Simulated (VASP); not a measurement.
Input of a VASP 6.6.1 run:

File INCAR:

```
SYSTEM = TlBr
PREC = Accurate
ENCUT = 500
EDIFF = 1E-6
ISMEAR = 0
SIGMA = 0.01
LREAL = .FALSE.
LASPH = .TRUE.
NELM = 120
ALGO = Normal
ISIF = 2
LWAVE = .FALSE.
LCHARG = .FALSE.
GGA = PE
NBANDS = 17
GGA_COMPAT = .FALSE.
```

KPOINTS

```
regular mesh
0
G
  6 6 6
  0 0 0
```

Contents of POSCAR:

```
TlBr
1.0
    3.9461933087      0.0000000000      0.0000000000
    0.0000000000      3.9461933087      0.0000000000
    0.0000000000      0.0000000000      3.9461933087
Tl Br
1 1
Direct
    0.0000000000      0.0000000000      0.0000000000
    0.5000000000      0.5000000000      0.5000000000
```

Potentials or basis: VASP PAW PBE potentials, release 64 (Tl_d, Br).

The run is started by

```console
$ cat potpaw_PBE.64/Tl_d/POTCAR potpaw_PBE.64/Br/POTCAR > POTCAR
$ mpirun -np 1 vasp_std > vasp.out
```

(1) Estimate the band gap on the k mesh.

(2) What does it give for the pressure?

Results:

(1) 1.79 eV.

(2) 1.9 GPa.

Caveat: spin-orbit coupling is left out, which moves the levels of the heavy elements.

Run time: the PBE single point behind this (2 atoms in its input) needed 34 s of wall time on one MPI rank of Intel Xeon 8259CL. The host was shared with other jobs, which can slow a run.
